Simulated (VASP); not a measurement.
# ZrTeSe in VASP: single point with PBE

Aim: the single point of ZrTeSe with PBE.

Everything below comes from runs of VASP 6.6.1. Logs are shortened: lines on timing, memory, paths and dates and some standing lists are left out, and cuts for length are marked.

## (1) The cell of the first run

The cell holds a slab with vacuum, 3 atoms: a = 3.827 Å, b = 3.827 Å, c = 31.629 Å, α = 90.00°, β = 90.00°, γ = 120.00°.

## (2) Single point, PBE

Input file INCAR:

```
ALGO = Normal
DIPOL = 0.5 0.5 0.285
EDIFF = 1E-6
ENCUT = 520
GGA = PE
IDIPOL = 3
ISIF = 2
ISMEAR = 0
LASPH = True
LCHARG = True
LDIPOL = True
LELF = True
LREAL = False
LVACPOTAV = True
LVHAR = True
LWAVE = False
NBANDS = 19
NELM = 60
PREC = Accurate
SIGMA = 0.01
```

Input file KPOINTS:

```
k-points
0
Gamma
  6 6 1
```

Input file POSCAR:

```
ZrTeSe
1.0
    3.8274347994      0.0000000000      0.0000000000
   -1.9137173997      3.3146557676      0.0000000000
    0.0000000000      0.0000000000     31.6293141208
Zr Se Te
1 1 1
Direct
    0.3333333333      0.6666666667      0.2886784345
    0.6666666667      0.3333333333      0.3378524831
    0.6666666667      0.3333333333      0.2271075742
```

Potentials or basis: VASP PAW PBE potentials, release 64 (Zr_sv, Se, Te).

The run is started by

```
cat potpaw_PBE.64/Zr_sv/POTCAR potpaw_PBE.64/Se/POTCAR potpaw_PBE.64/Te/POTCAR > POTCAR
mpirun -np 1 vasp_std > vasp.out
```

OUTCAR:

```text
EDIFF = 1E-6
   ENCUT = 520
   GGA = PE
   ISIF = 2
   ISMEAR = 0
   LASPH = True
   LREAL = False
   NELM = 60
   PREC = Accurate

 ion  position               nearest neighbor table
   1  0.333  0.667  0.289-   2 2.70   2 2.70   2 2.70   3 2.95   3 2.95   3 2.95
   2  0.667  0.333  0.338-   1 2.70   1 2.70   1 2.70
   3  0.667  0.333  0.227-   1 2.95   1 2.95   1 2.95

  LATTYP: Found a hexagonal cell.
 ALAT       =     3.8274347994
 C/A-ratio  =     8.2638413921

  Lattice vectors:

 A1 = (   3.8274347994,   0.0000000000,   0.0000000000)
 A2 = (  -1.9137173997,   3.3146557676,   0.0000000000)
 A3 = (   0.0000000000,   0.0000000000,  31.6293141208)

Analysis of symmetry for initial positions (statically):
=====================================================================
 Subroutine PRICEL returns:
 Original cell was already a primitive cell.

 Routine SETGRP: Setting up the symmetry group for a
 hexagonal supercell.

 Subroutine GETGRP returns: Found  6 space group operations
 (whereof  6 operations were pure point group operations)
 out of a pool of 24 trial point group operations.

The static configuration has the point symmetry C_3v.

Analysis of symmetry for dynamics (positions and initial velocities):
=====================================================================
 Subroutine PRICEL returns:
 Original cell was already a primitive cell.

 Routine SETGRP: Setting up the symmetry group for a
 hexagonal supercell.

 Subroutine GETGRP returns: Found  6 space group operations
 (whereof  6 operations were pure point group operations)
 out of a pool of 24 trial point group operations.

The dynamic configuration has the point symmetry C_3v.

 Subroutine INISYM returns: Found  6 space group operations
 (whereof  6 operations are pure point group operations),
 and found     1 'primitive' translations

----------------------------------------------------------------------------------------

                                     Primitive cell

  volume of cell :     401.2694

  direct lattice vectors                    reciprocal lattice vectors
     3.827434799  0.000000000  0.000000000     0.261271596  0.150845226  0.000000000
    -1.913717400  3.314655768  0.000000000     0.000000000  0.301690453  0.000000000
     0.000000000  0.000000000 31.629314121     0.000000000  0.000000000  0.031616240

  length of vectors
     3.827434799  3.827434799 31.629314121     0.301690453  0.301690453  0.031616240

  position of ions in fractional coordinates (direct lattice)
     0.333333333  0.666666667  0.288678434
     0.666666667  0.333333333  0.337852483
     0.666666667  0.333333333  0.227107574

  ion indices of the primitive-cell ions
   primitive index   ion index
                 1           1
                 2           2
                 3           3

----------------------------------------------------------------------------------------

 KPOINTS: k-points

Automatic generation of k-mesh.
 Grid dimensions read from file:
 generate k-points for:    6    6    1

 Generating k-lattice:

  Cartesian coordinates                     Fractional coordinates (reciprocal lattice)
     0.043545266  0.025140871  0.000000000     0.166666667  0.000000000  0.000000000
     0.000000000  0.050281742  0.000000000     0.000000000  0.166666667  0.000000000
     0.000000000  0.000000000  0.031616240     0.000000000  0.000000000  1.000000000

  Length of vectors
     0.050281742  0.050281742  0.031616240

  Shift w.r.t. Gamma in fractional coordinates (k-lattice)
     0.000000000  0.000000000  0.000000000

 Subroutine IBZKPT returns following result:
 ===========================================

 Found      7 irreducible k-points:

 Following reciprocal coordinates:
            Coordinates               Weight
  0.000000  0.000000  0.000000      1.000000
  0.166667  0.000000  0.000000      6.000000
  0.333333 -0.000000  0.000000      6.000000
  0.500000  0.000000  0.000000      3.000000
  0.166667  0.166667  0.000000      6.000000
  0.333333  0.166667  0.000000     12.000000
  0.333333  0.333333  0.000000      2.000000
   k-points           NKPTS =      7   k-points in BZ     NKDIM =      7   number of bands    NBANDS=     19
   number of dos      NEDOS =    301   number of ions     NIONS =      3
   total plane-waves  NPLWV = 188160
   dimension x,y,z NGX =    28 NGY =   28 NGZ =  240
   dimension x,y,z NGXF=    56 NGYF=   56 NGZF=  480
   ions per type =               1   1   1
   NGX,Y,Z   is equivalent  to a cutoff of  12.16, 12.16, 12.61 a.u.
   NGXF,Y,Z  is equivalent  to a cutoff of  24.32, 24.32, 25.23 a.u.
 SYSTEM =  unknown system
   PREC   = accura    normal or accurate (medium, high low for compatibility)
   ISTART =      0    job   : 0-new  1-cont  2-samecut
   ICHARG =      2    charge: 1-file 2-atom 10-const
   ISPIN  =      1    spin polarized calculation?
   LNONCOLLINEAR =      F non collinear calculations
   LSORBIT =      F    spin-orbit coupling
   LASPH  =      T    aspherical Exc in radial PAW
   ENCUT  =  520.0 eV  38.22 Ry    6.18 a.u.   7.12  7.12 58.81*2*pi/ulx,y,z
   NELM   =     60;   NELMIN=  2; NELMDL= -5     # of ELM steps
   EDIFF  = 0.1E-05   stopping-criterion for ELM
   LREAL  =      F    real-space projection
   EDIFFG = 0.1E-04   stopping-criterion for IOM
   NSW    =      0    number of steps for IOM
   IBRION =     -1    ionic relax: 0-MD 1-quasi-New 2-CG
   NFREE  =      0    steps in history (QN), initial steepest desc. (CG)
   ISIF   =      2    stress and relaxation
   ISYM   =      2    0-nonsym 1-usesym 2-fastsym
   POTIM  = 0.5000    time-step for ionic-motion
   TEBEG  =    0.0;   TEEND  =   0.0 temperature during run
   PSTRESS=    0.0 pullay stress
   NELECT =      24.0000    total number of electrons
   NUPDOWN=      -1.0000    fix difference up-down
   EMIN   =  10.00;   EMAX   =-10.00  energy-range for DOS
   EFERMI =   0.00;   METHOD = LEGACY
   ISMEAR =     0;   SIGMA  =   0.01  broadening in eV -4-tet -1-fermi 0-gaus
   EFERMI_NEDOS =   21; number of points for ismear=-14 and -15
   IALGO  =     38    algorithm
   IMIX   =      4    mixing-type and parameters
     AMIX     =   0.40;   BMIX     =  1.00
     AMIX_MAG =   1.60;   BMIX_MAG =  1.00
  volume/ion in A,a.u.               =     133.76       902.63
  Fermi-wavevector in a.u.,A,eV,Ry     =   0.640226  1.209852  5.576881  0.409889
  Thomas-Fermi vector in A             =   1.706163
   LORBIT       =      0    0 simple, 1 ext, 2 COOP (PROOUT), +10 PAW based schemes
   GGA     = PE    functional components
   LHFCALC =     F    Hartree Fock is set to
   AEXX    =    0.0000 exact exchange contribution
   IVDW    =     0    specifies the selected vdW correction
   LEPSILON=     F    determine dielectric tensor
   LRPA    =     F    only Hartree local field effects (RPA)
 non-spin polarized calculation
 Gauss-broadening in eV      SIGMA  =   0.01
  energy-cutoff  :      520.00
  volume of cell :      401.27
 maximum number of plane-waves:     10881
   NGX = 15   NGY = 15   NGZ =117

 dipolmoment           0.000000      0.000000      0.004077 electrons x Angstroem

 number of electron      24.0000001 magnetization

 dipolmoment           0.000000      0.000000     -0.010141 electrons x Angstroem

 Free energy of the ion-electron system (eV)
  ---------------------------------------------------
  ext. energy  EPLUGINS =         0.00000000
  ---------------------------------------------------
  free energy    TOTEN  =       -18.18216324 eV

  energy without entropy =      -18.18216324  energy(sigma->0) =      -18.18216324

 E-fermi :  -3.3046     XC(G=0):  -2.3486

 val. band max:       -3.4390862506   @ k =   0.0000   0.0000   0.0000
 cond. band min:      -2.9196696679   @ k =   0.5000   0.0000   0.0000
 fundamental gap:      0.5194165827
 Fermi energy:        -3.3046195199

 k-point     1 :       0.0000    0.0000    0.0000
  band No.  band energies     occupation
      1     -52.4743      2.00000
      2     -30.4666      2.00000
      3     -30.4666      2.00000
      4     -30.4577      2.00000
      5     -16.0369      2.00000
      6     -13.9583      2.00000
[... 11 lines left out ...]
     18       0.5812      0.00000
     19       1.8938      0.00000

 k-point     2 :       0.1667    0.0000    0.0000
  band No.  band energies     occupation
      1     -52.4716      2.00000
      2     -30.5070      2.00000
      3     -30.4754      2.00000
      4     -30.4480      2.00000
      5     -15.8890      2.00000
      6     -13.7745      2.00000
[... 11 lines left out ...]
     18       1.7069      0.00000
     19       2.2990      0.00000

 k-point     3 :       0.3333   -0.0000    0.0000
  band No.  band energies     occupation
      1     -52.4664      2.00000
      2     -30.5856      2.00000
      3     -30.4930      2.00000
      4     -30.4296      2.00000
      5     -15.5926      2.00000
      6     -13.3169      2.00000
[... 11 lines left out ...]
     18       2.5234      0.00000
     19       3.0214      0.00000

 k-point     4 :       0.5000    0.0000    0.0000
  band No.  band energies     occupation
      1     -52.4638      2.00000
      2     -30.6244      2.00000
      3     -30.5018      2.00000
      4     -30.4203      2.00000
      5     -15.4440      2.00000
      6     -13.0203      2.00000
[... 11 lines left out ...]
     18       1.7291      0.00000
     19       3.3803      0.00000

 k-point     5 :       0.1667    0.1667    0.0000
  band No.  band energies     occupation
      1     -52.4677      2.00000
      2     -30.5589      2.00000
      3     -30.4960      2.00000
      4     -30.4342      2.00000
      5     -15.6671      2.00000
      6     -13.4465      2.00000
[... 11 lines left out ...]
     18       2.6228      0.00000
     19       2.9935      0.00000

 k-point     6 :       0.3333    0.1667    0.0000
  band No.  band energies     occupation
      1     -52.4638      2.00000
      2     -30.6051      2.00000
      3     -30.5215      2.00000
      4     -30.4203      2.00000
      5     -15.4452      2.00000
      6     -13.0285      2.00000
[... 11 lines left out ...]
     18       2.5158      0.00000
     19       3.7250      0.00000

 k-point     7 :       0.3333    0.3333    0.0000
  band No.  band energies     occupation
      1     -52.4625      2.00000
      2     -30.5907      2.00000
      3     -30.5601      2.00000
      4     -30.4157      2.00000
      5     -15.3723      2.00000
      6     -12.8687      2.00000
[... 11 lines left out ...]
     18       2.7196      0.00000
     19       2.8429      0.00000

------------------------ aborting loop because EDIFF is reached ----------------------------------------

  FORCE on cell =-STRESS in cart. coord.  units (eV):
  Direction    XX          YY          ZZ          XY          YZ          ZX
  --------------------------------------------------------------------------------------
  -------------------------------------------------------------------------------------
  Total        0.0574715      0.0574715      0.5030012     -0.0000000      0.0000000     -0.0000000
  in kB        0.2294707      0.2294707      2.0083693     -0.0000000      0.0000000     -0.0000000
  external PRESSURE =       0.8224369 kB  Pullay stress =       0.0000000 kB

 VOLUME and BASIS-vectors are now :
 -----------------------------------------------------------------------------
  energy-cutoff  :      520.00
  volume of cell :      401.27
      direct lattice vectors                 reciprocal lattice vectors
     3.827434799  0.000000000  0.000000000     0.261271596  0.150845226  0.000000000
    -1.913717400  3.314655768  0.000000000     0.000000000  0.301690453  0.000000000
     0.000000000  0.000000000 31.629314121     0.000000000  0.000000000  0.031616240

 POSITION                                       TOTAL-FORCE (eV/Angst)
 -----------------------------------------------------------------------------------
     -0.00000      2.20977      9.13070        -0.000000     -0.000000      0.091419
      1.91372      1.10489     10.68604         0.000000      0.000000      0.096408
      1.91372      1.10489      7.18326         0.000000      0.000000     -0.187827
 -----------------------------------------------------------------------------------
    total drift:                                0.000000     -0.000000     -0.000076

  FREE ENERGIE OF THE ION-ELECTRON SYSTEM (eV)
  ---------------------------------------------------
  free  energy   TOTEN  =       -18.1821632425 eV

  energy  without entropy=      -18.1821632425  energy(sigma->0) =      -18.18216324

 vacuum level on the upper side and lower side of the slab         2.186         2.331
```

It took 3.5 min on 1 thread of Intel Xeon 8259CL, shared host; peak memory 0.48 GiB.

Results:

- Free energy: -18.1822 eV
- Largest force: 0.188 eV/Å
- Band gap on the k mesh: 0.52 eV (least direct gap 0.82 eV)

Forces on the atoms (eV/Å):
```
Zr   0.000  0.000  0.091
Se   0.000  0.000  0.096
Te   0.000  0.000 -0.188
```

Caveat: spin-orbit coupling is left out, which moves the levels of the heavy elements.
